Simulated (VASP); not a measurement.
Input of a VASP 6.6.1 run:

Contents of POSCAR:

```
AlP
1.0
    3.9177333256      0.0000000000      0.0000000000
   -1.9588666628      3.3928565852      0.0000000000
    0.0000000000      0.0000000000     24.6000000000
Al P
1 1
Direct
    0.3333333333      0.6666666667      0.3332996144
    0.6666666667      0.3333333333      0.3333670523
```

INCAR.step1

```
SYSTEM = AlP
PREC     = Accurate       ! precision mode
ENCUT    = 400            ! plane-wave cutoff, eV
EDIFF    = 1E-5           ! SCF threshold, eV
ISMEAR   = 0              ! smearing method
SIGMA    = 0.01           ! smearing width, eV
LREAL    = .FALSE.        ! projectors in reciprocal space
LASPH    = .TRUE.         ! aspherical terms in the spheres
NELM     = 120            ! most SCF steps
ALGO     = Normal         ! electronic algorithm
ISIF     = 2              ! what is computed and relaxed
LWAVE    = .TRUE.         ! write WAVECAR
LDIPOL   = .TRUE.       
IDIPOL   = 3            
DIPOL    = 0.5 0.5 0.333
GGA      = PE             ! functional
NBANDS   = 11             ! bands
GGA_COMPAT= .FALSE.      
NELMDL   = -8
```

INCAR.step2

```
SYSTEM = AlP
PREC     = Accurate       ! precision mode
ENCUT    = 400            ! plane-wave cutoff, eV
EDIFF    = 1E-6           ! SCF threshold, eV
ISMEAR   = 0              ! smearing method
SIGMA    = 0.01           ! smearing width, eV
LREAL    = .FALSE.        ! projectors in reciprocal space
LASPH    = .TRUE.         ! aspherical terms in the spheres
NELM     = 120            ! most SCF steps
ALGO     = Normal         ! electronic algorithm
ISIF     = 2              ! what is computed and relaxed
LWAVE    = .FALSE.        ! write WAVECAR
LCHARG   = .TRUE.         ! write CHGCAR
LDIPOL   = .TRUE.       
IDIPOL   = 3            
DIPOL    = 0.5 0.5 0.333
GGA      = PE             ! functional
LHFCALC  = .TRUE.         ! exact exchange
AEXX     = 0.1            ! exact-exchange fraction
PRECFOCK = Normal       
LELF     = .TRUE.         ! ELF
LVHAR    = .TRUE.       
LVACPOTAV= .TRUE.       
ISTART   = 1            
NBANDS   = 11             ! bands
GGA_COMPAT= .FALSE.
```

KPOINTS

```
Automatic mesh
0
G
  6 6 1
  0 0 0
```

Potentials or basis: VASP PAW PBE potentials, release 64 (Al, P).

Command:

```bash
$ cat potpaw_PBE.64/Al/POTCAR potpaw_PBE.64/P/POTCAR > POTCAR
$ cp INCAR.step1 INCAR
$ mpirun -np 1 vasp_std > vasp.out
$ cp INCAR.step2 INCAR
$ mpirun -np 1 vasp_std > vasp.out
```

Task: What does it give for the ionisation potential of the upper face?

Result: 5.69 eV.

Task: What does it give for the band gap on the k mesh?

Result: 2.99 eV (least direct gap 3.27 eV).

The VASP run behind this (2 atoms in its input) took 4.9 min (wall time) on one MPI rank of Intel Xeon 8259CL. The host was shared with other jobs, which can slow a run.
